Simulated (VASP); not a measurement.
# Ir (P4/mmm) in VASP: single point with PBEsol+D3(BJ)

Aim: the single point of Ir with PBEsol+D3(BJ).

Program: VASP 6.6.1. These are calculated values, not measurements. Logs are shortened: lines on timing, memory, paths and dates and some standing lists are left out, and cuts for length are marked.

## (1) The cell of the first run

The structure is tetragonal, space group P4/mmm (No. 123). Conventional cell: a = 3.106 Å, b = 3.106 Å, c = 3.634 Å, α = 90.00°, β = 90.00°, γ = 90.00°. Within 4.1 Å of Ir (site symmetry 4/mmm) lie 6 Ir at 3.11 to 3.63 Å.

## (2) Single point, PBEsol+D3(BJ)

INCAR

```
ALGO = Normal
EDIFF = 1E-6
ENCUT = 500
GGA = PS
GGA_COMPAT = F
ISIF = 2
ISMEAR = 0
IVDW = 12
LASPH = T
LCHARG = F
LREAL = F
LWAVE = F
NBANDS = 10
NELM = 120
PREC = Accurate
SIGMA = 0.15
```

KPOINTS

```
k-points
0
Gamma
  7 7 6
```

POSCAR

```
Ir
1.0
    3.1063002900      0.0000000000      0.0000000000
    0.0000000000      3.1063002900      0.0000000000
    0.0000000000      0.0000000000      3.6341420000
Ir
1
Direct
    0.0000000000      0.0000000000      0.5000000000
```

Potentials or basis: VASP PAW PBE potentials, release 64 (Ir).

Started as:

```console
$ cat potpaw_PBE.64/Ir/POTCAR > POTCAR
$ mpirun -np 1 vasp_std > vasp.out
```

OUTCAR:

```text
EDIFF = 1E-6
   ENCUT = 500
   GGA = PS
   ISIF = 2
   ISMEAR = 0
   IVDW = 12
   LASPH = T
   LREAL = F
   NELM = 120
   PREC = Accurate
 IVDW          = 12

 ion  position               nearest neighbor table
   1  0.000  0.000  0.500-

  LATTYP: Found a simple tetragonal cell.
 ALAT       =     3.1063002900
 C/A-ratio  =     1.1699261696

  Lattice vectors:

 A1 = (   3.1063002900,   0.0000000000,   0.0000000000)
 A2 = (   0.0000000000,   3.1063002900,   0.0000000000)
 A3 = (   0.0000000000,   0.0000000000,   3.6341420000)

Analysis of symmetry for initial positions (statically):
=====================================================================
 Subroutine PRICEL returns:
 Original cell was already a primitive cell.

 Routine SETGRP: Setting up the symmetry group for a
 simple tetragonal supercell.

 Subroutine GETGRP returns: Found 16 space group operations
 (whereof 16 operations were pure point group operations)
 out of a pool of 16 trial point group operations.

The static configuration has the point symmetry D_4h.

Analysis of symmetry for dynamics (positions and initial velocities):
=====================================================================
 Subroutine PRICEL returns:
 Original cell was already a primitive cell.

 Routine SETGRP: Setting up the symmetry group for a
 simple tetragonal supercell.

 Subroutine GETGRP returns: Found 16 space group operations
 (whereof 16 operations were pure point group operations)
 out of a pool of 16 trial point group operations.

The dynamic configuration has the point symmetry D_4h.

 Subroutine INISYM returns: Found 16 space group operations
 (whereof 16 operations are pure point group operations),
 and found     1 'primitive' translations

----------------------------------------------------------------------------------------

                                     Primitive cell

  volume of cell :      35.0662

  direct lattice vectors                    reciprocal lattice vectors
     3.106300290  0.000000000  0.000000000     0.321926378  0.000000000  0.000000000
     0.000000000  3.106300290  0.000000000     0.000000000  0.321926378  0.000000000
     0.000000000  0.000000000  3.634142000     0.000000000  0.000000000  0.275168114

  length of vectors
     3.106300290  3.106300290  3.634142000     0.321926378  0.321926378  0.275168114

  position of ions in fractional coordinates (direct lattice)
     0.000000000  0.000000000  0.500000000

  ion indices of the primitive-cell ions
   primitive index   ion index
                 1           1

----------------------------------------------------------------------------------------

 KPOINTS: k-points

Automatic generation of k-mesh.
 Grid dimensions read from file:
 generate k-points for:    7    7    6

 Generating k-lattice:

  Cartesian coordinates                     Fractional coordinates (reciprocal lattice)
     0.045989483  0.000000000  0.000000000     0.142857143  0.000000000  0.000000000
     0.000000000  0.045989483  0.000000000     0.000000000  0.142857143  0.000000000
     0.000000000  0.000000000  0.045861352     0.000000000  0.000000000  0.166666667

  Length of vectors
     0.045989483  0.045989483  0.045861352

  Shift w.r.t. Gamma in fractional coordinates (k-lattice)
     0.000000000  0.000000000  0.000000000

 Subroutine IBZKPT returns following result:
 ===========================================

 Found     40 irreducible k-points:

 Following reciprocal coordinates:
            Coordinates               Weight
  0.000000  0.000000  0.000000      1.000000
  0.142857  0.000000  0.000000      4.000000
  0.285714  0.000000  0.000000      4.000000
  0.428571  0.000000  0.000000      4.000000
  0.142857  0.142857  0.000000      4.000000
  0.285714  0.142857  0.000000      8.000000
[... 16 lines left out ...]
  0.285714  0.000000  0.333333      8.000000
  0.428571  0.000000  0.333333      8.000000
 [... further k-points ...]
   k-points           NKPTS =     40   k-points in BZ     NKDIM =     40   number of bands    NBANDS=     10
   number of dos      NEDOS =    301   number of ions     NIONS =      1
   total plane-waves  NPLWV =  16128
   dimension x,y,z NGX =    24 NGY =   24 NGZ =   28
   dimension x,y,z NGXF=    48 NGYF=   48 NGZF=   56
   ions per type =               1
   NGX,Y,Z   is equivalent  to a cutoff of  12.84, 12.84, 12.81 a.u.
   NGXF,Y,Z  is equivalent  to a cutoff of  25.69, 25.69, 25.62 a.u.
 SYSTEM =  unknown system
   PREC   = accura    normal or accurate (medium, high low for compatibility)
   ISTART =      0    job   : 0-new  1-cont  2-samecut
   ICHARG =      2    charge: 1-file 2-atom 10-const
   ISPIN  =      1    spin polarized calculation?
   LNONCOLLINEAR =      F non collinear calculations
   LSORBIT =      F    spin-orbit coupling
   LASPH  =      T    aspherical Exc in radial PAW
   ENCUT  =  500.0 eV  36.75 Ry    6.06 a.u.   5.66  5.66  6.63*2*pi/ulx,y,z
   NELM   =    120;   NELMIN=  2; NELMDL= -5     # of ELM steps
   EDIFF  = 0.1E-05   stopping-criterion for ELM
   LREAL  =      F    real-space projection
   EDIFFG = 0.1E-04   stopping-criterion for IOM
   NSW    =      0    number of steps for IOM
   IBRION =     -1    ionic relax: 0-MD 1-quasi-New 2-CG
   NFREE  =      0    steps in history (QN), initial steepest desc. (CG)
   ISIF   =      2    stress and relaxation
   ISYM   =      2    0-nonsym 1-usesym 2-fastsym
   POTIM  = 0.5000    time-step for ionic-motion
   TEBEG  =    0.0;   TEEND  =   0.0 temperature during run
   PSTRESS=    0.0 pullay stress
   NELECT =       9.0000    total number of electrons
   NUPDOWN=      -1.0000    fix difference up-down
   EMIN   =  10.00;   EMAX   =-10.00  energy-range for DOS
   EFERMI =   0.00;   METHOD = LEGACY
   ISMEAR =     0;   SIGMA  =   0.15  broadening in eV -4-tet -1-fermi 0-gaus
   EFERMI_NEDOS =   21; number of points for ismear=-14 and -15
   IALGO  =     38    algorithm
   IMIX   =      4    mixing-type and parameters
     AMIX     =   0.40;   BMIX     =  1.00
     AMIX_MAG =   1.60;   BMIX_MAG =  1.00
  volume/ion in A,a.u.               =      35.07       236.64
  Fermi-wavevector in a.u.,A,eV,Ry     =   1.040382  1.966037 14.726868  1.082394
  Thomas-Fermi vector in A             =   2.174955
   LORBIT       =      0    0 simple, 1 ext, 2 COOP (PROOUT), +10 PAW based schemes
   GGA     = PS    functional components
   LHFCALC =     F    Hartree Fock is set to
   AEXX    =    0.0000 exact exchange contribution
   IVDW    =    12    specifies the selected vdW correction
   LEPSILON=     F    determine dielectric tensor
   LRPA    =     F    only Hartree local field effects (RPA)
 non-spin polarized calculation
 Gauss-broadening in eV      SIGMA  =   0.15
  energy-cutoff  :      500.00
  volume of cell :       35.07
 maximum number of plane-waves:       921
 NGX is ok and might be reduce to    24
   NGX = 11   NGY = 11   NGZ = 13

 number of electron       8.9999998 magnetization

 Free energy of the ion-electron system (eV)
  ---------------------------------------------------
  ext. energy  EPLUGINS =         0.00000000
  ---------------------------------------------------
  free energy    TOTEN  =        -5.14795133 eV

  energy without entropy =       -5.09006389  energy(sigma->0) =       -5.11900761

 E-fermi :   0.1039     XC(G=0):  -9.1318

 val. band max:        0.0951710698   @ k =   0.0000   0.0000   0.3333
 cond. band min:       0.1158419155   @ k =   0.2857   0.0000   0.5000
 fundamental gap:      0.0206708458
 Fermi energy:         0.1039388923

 k-point     1 :       0.0000    0.0000    0.0000
  band No.  band energies     occupation
      1      -4.2715      2.00000
      2      -2.2390      2.00000
      3      -1.7184      2.00000
      4       0.3309      0.03234
      5       0.3309      0.03234
      6       0.6599      0.00000
      7       8.5232      0.00000
      8      12.7096      0.00000
      9      12.8225      0.00000
     10      12.8225      0.00000

 k-point     2 :       0.1429    0.0000    0.0000
  band No.  band energies     occupation
      1      -3.8893      2.00000
      2      -2.0307      2.00000
      3      -1.6055      2.00000
      4       0.0600      1.32141
      5       0.3521      0.01929
      6       0.4564      0.00089
      7       9.0992      0.00000
      8      10.1358      0.00000
      9      13.0149      0.00000
     10      13.3933      0.00000

 k-point     3 :       0.2857    0.0000    0.0000
  band No.  band energies     occupation
      1      -3.0536      2.00000
      2      -1.5987      2.00000
      3      -0.9584      2.00000
      4      -0.4696      2.00000
      5       0.0372      1.47073
      6       0.4001      0.00524
      7       6.7433      0.00000
      8      10.4808      0.00000
      9      13.0683      0.00000
     10      14.8403      0.00000

 k-point     4 :       0.4286    0.0000    0.0000
  band No.  band energies     occupation
      1      -2.5116      2.00000
      2      -1.3598      2.00000
      3      -0.8377      2.00000
      4      -0.2680      1.99955
      5       0.4390      0.00158
      6       0.7919      0.00000
      7       3.7090      0.00000
      8      11.8833      0.00000
      9      13.0477      0.00000
     10      16.2293      0.00000

 k-point     5 :       0.1429    0.1429    0.0000
  band No.  band energies     occupation
      1      -3.4831      2.00000
      2      -1.8202      2.00000
      3      -1.5203      2.00000
      4       0.0430      1.43433
      5       0.1340      0.77660
      6       0.2343      0.21905
      7       9.6744      0.00000
      8      10.3522      0.00000
      9      10.8985      0.00000
     10      13.2644      0.00000

 k-point     6 :       0.2857    0.1429    0.0000
  band No.  band energies     occupation
      1      -2.5929      2.00000
      2      -1.4399      2.00000
      3      -0.9644      2.00000
      4      -0.4353      2.00000
      5      -0.1210      1.96604
      6       0.1566      0.61941
      7       7.1767      0.00000
      8      11.0707      0.00000
      9      11.7506      0.00000
     10      13.4391      0.00000
[... 183 lines left out ...]
 k-point    21 :       0.0000    0.0000    0.3333
  band No.  band energies     occupation
      1      -3.5211      2.00000
      2      -2.1744      2.00000
      3      -0.6761      2.00000
      4       0.0952      1.06588
      5       0.0952      1.06588
      6       0.6748      0.00000
      7       3.4522      0.00000
      8      14.3348      0.00000
      9      14.3348      0.00000
     10      16.0096      0.00000

 k-point    22 :       0.1429    0.0000    0.3333
  band No.  band energies     occupation
      1      -3.1481      2.00000
      2      -1.9306      2.00000
      3      -0.7613      2.00000
      4      -0.0664      1.89176
      5       0.1222      0.86358
      6       0.4772      0.00043
      7       3.9291      0.00000
      8      11.6104      0.00000
      9      14.9660      0.00000
     10      15.4669      0.00000

 k-point    23 :       0.2857    0.0000    0.3333
  band No.  band energies     occupation
      1      -2.5335      2.00000
      2      -1.2658      2.00000
      3      -0.7126      2.00000
      4      -0.0474      1.84641
      5       0.0660      1.27969
      6       0.1857      0.44064
      7       4.9871      0.00000
      8       8.0915      0.00000
      9      12.8038      0.00000
     10      16.5666      0.00000

 k-point    24 :       0.4286    0.0000    0.3333
  band No.  band energies     occupation
      1      -2.2343      2.00000
      2      -1.5471      2.00000
      3      -0.2326      1.99849
      4      -0.0527      1.86017
      5       0.2350      0.21647
      6       1.6027      0.00000
      7       4.4876      0.00000
      8       6.4471      0.00000
      9      10.5811      0.00000
     10      17.2728      0.00000

 [... further k-points ...]

------------------------ aborting loop because EDIFF is reached ----------------------------------------

 Edisp (eV)   -0.35158

 E8    (eV) :    -0.2426

  FORCE on cell =-STRESS in cart. coord.  units (eV):
  Direction    XX          YY          ZZ          XY          YZ          ZX
  --------------------------------------------------------------------------------------
  -------------------------------------------------------------------------------------
  Total      -7.36686    -7.36686    -4.30557     0.00000    -0.00000     0.00000
  in kB    -336.59225  -336.59225  -196.72167     0.00000    -0.00000     0.00000
  external pressure =     -289.97 kB  Pullay stress =        0.00 kB

 VOLUME and BASIS-vectors are now :
 -----------------------------------------------------------------------------
  energy-cutoff  :      500.00
  volume of cell :       35.07
      direct lattice vectors                 reciprocal lattice vectors
     3.106300290  0.000000000  0.000000000     0.321926378  0.000000000  0.000000000
     0.000000000  3.106300290  0.000000000     0.000000000  0.321926378  0.000000000
     0.000000000  0.000000000  3.634142000     0.000000000  0.000000000  0.275168114

 POSITION                                       TOTAL-FORCE (eV/Angst)
 -----------------------------------------------------------------------------------
      0.00000      0.00000      1.81707         0.000000      0.000000      0.000000
 -----------------------------------------------------------------------------------
    total drift:                                0.000000     -0.000000      0.000000

  FREE ENERGIE OF THE ION-ELECTRON SYSTEM (eV)
  ---------------------------------------------------
  free  energy   TOTEN  =        -5.4995317970 eV

  energy  without entropy=       -5.4416443572  energy(sigma->0) =       -5.47058808
```

Run time: 13 s. Hardware: 1 thread of Intel Xeon 8259CL, shared host; peak memory 0.16 GiB.

Results:

```yaml
Free_energy: -5.4995 eV
Pressure: -29.0 GPa
Dispersion_energy_per_atom: -0.352 eV
```

Levels at points of the mesh, in eV from the Fermi level:
| k point | band 1 | band 2 | band 3 | band 4 | band 5 | band 6 | band 7 | band 8 |
| --- | --- | --- | --- | --- | --- | --- | --- | --- |
| (0.00, 0.00, 0.00) | -4.38 | -2.34 | -1.82 | 0.23 | 0.23 | 0.56 | 8.42 | 12.61 |
| (0.00, 0.00, 0.50) | -3.38 | -2.26 | -0.08 | -0.08 | 0.58 | 0.74 | 1.04 | 14.97 |

Caveat: three body term missing; the PAW data sets were made with another functional, which shifts forces and pressure a little; spin-orbit coupling is left out, which moves the levels of the heavy elements; pairwise dispersion overbinds metals, which lowers pressure and volume.
